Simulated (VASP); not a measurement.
Here is a VASP 6.6.1 calculation.

File POSCAR:

```
Lu
1.0
    0.0000000000      2.4428695126      2.4428695126
    2.4428695126      0.0000000000      2.4428695126
    2.4428695126      2.4428695126      0.0000000000
Lu
1
Direct
    0.0000000000      0.0000000000      0.0000000000
```

The input INCAR.step1:

```
SYSTEM = Lu
PREC = Accurate ; ENCUT = 660
ISMEAR = 1 ; SIGMA = 0.05
LREAL = .False. ; LASPH = .True.
NELM = 120 ; NBANDS = 18
GGA = PE ; ALGO = Normal
EDIFF = 1E-5 ; LWAVE = .True.
LCHARG = .False. ; GGA_COMPAT = .False.
```

The input INCAR.step2:

```
SYSTEM = Lu
PREC = Accurate ; ENCUT = 660
EDIFF = 1E-6 ; ISMEAR = 1
SIGMA = 0.05 ; LREAL = .False.
LASPH = .True. ; NELM = 120
ALGO = Normal ; ISIF = 2
LWAVE = .False. ; LCHARG = .False.
METAGGA = R2SCAN ; LMIXTAU = .True.
NBANDS = 18 ; ISTART = 1
GGA_COMPAT = .False.
```

Contents of KPOINTS:

```
regular mesh
0
Gamma
  8 8 8
  0 0 0
```

Potentials or basis: VASP PAW PBE potentials, release 64 (Lu).

Command:

```sh
$ cat potpaw_PBE.64/Lu/POTCAR > POTCAR
$ cp INCAR.step1 INCAR
$ mpirun -np 1 vasp_std > vasp.out
$ cp INCAR.step2 INCAR
$ mpirun -np 1 vasp_std > vasp.out
```

(1) What does it give for the band gap on the k mesh?

(2) Predict the pressure.

## Answers

(1) zero (an odd number of electrons rules out a gap without spin polarisation).

(2) 0.2 GPa.

Caveat: the PAW data sets were made with another functional, which shifts forces and pressure a little; spin-orbit coupling is left out, which moves the levels of the heavy elements.

Run time: the r2SCAN single point behind this took 2.1 min on one MPI rank of Intel Xeon (Emerald Rapids). The host was shared, so the time is rough.
